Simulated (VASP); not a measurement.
The system is Ti2Nb2Ge.

```
Ti Nb Ge
1.0
    -1.94264    1.94264    5.09704
     1.94264   -1.94264    5.09704
     1.94264    1.94264   -5.09704
Ti Nb Ge
2 2 1
Direct
  0.25000 0.75000 0.50000
  0.75000 0.25000 0.50000
  0.62600 0.62600 0.00000
  0.37400 0.37400 0.00000
  0.00000 0.00000 0.00000
```

```yaml
Program: VASP 6.6.1
Task: relaxation of cell and atoms
Functional: PBE
Potentials_or_basis: VASP PAW PBE potentials, release 64 (Ti_sv, Nb_sv, Ge_d)
Cutoff: 620 eV
k_mesh: 6 × 6 × 6
Occupations: gaussian, width 0.1 eV
Spin: no spin polarisation
```

At the start: pressure 32.3 GPa; volume 15.39 Å³/atom.

**Question.** How do energy, volume and symmetry change on relaxing?

**Answer.** Over 19 steps the energy falls by 994.2 meV/atom and the volume is 18.43 Å³/atom (+19.7 %); space group I4/mmm (No. 139, to 0.1 Å) before and after.

Step by step:
```
step  energy change (eV)  largest force (eV/Å)  pressure (GPa)  volume (Å³)
   1              0.0000                5.0233           32.30        76.94
   2             -2.3625                0.8238          -10.40       116.90
   3             -2.7922                2.0221           -2.88       102.36
   4             -3.4320                0.5000           -1.47       100.32
   5             -3.6644                1.9230            0.50        98.59
   6             -3.9730                2.0984           -0.22        97.96
   7             -4.6128                2.3933           -0.82        95.21
   8             -3.6428                4.1675           15.39        86.39
   9             -4.7147                2.6225            1.35        93.13
  10             -4.7130                2.6410            2.11        92.51
  11             -4.9115                0.8515           -1.30        93.91
  12             -4.9327                0.1878           -2.96        94.86
  13             -4.9337                0.2839           -2.70        94.70
  14             -4.9611                0.1791           -0.67        92.80
  15             -4.9645                0.1232            0.42        91.86
  16             -4.9645                0.1265            0.36        91.91
  17             -4.9671                0.0767            0.22        92.02
  18             -4.9703                0.0560           -0.16        92.31
  19             -4.9709                0.0236            0.09        92.13
```

Final structure:
```xyz
5
Lattice="-1.8202 1.8202 6.9521 1.8202 -1.8202 6.9521 1.8202 1.8202 -6.9521" Properties=species:S:1:pos:R:3 pbc="T T T"
Ti    1.8202    0.0000    3.4761
Ti    0.0000    1.8202    3.4761
Nb    0.0000    0.0000    8.1820
Nb    0.0000    0.0000    5.7222
Ge    0.0000    0.0000    0.0000
```

Caveat: the volume moved by over 15 % at a fixed basis, so the end points are rough.

The PBE cell relaxation behind this (5 atoms in its input) needed 23 min of wall time on 8 MPI ranks of Intel Xeon Platinum 8259CL (Skylake/Cascade Lake). Command: `mpirun -np 8 vasp_std > vasp.out`. The host was shared, so the time is rough.
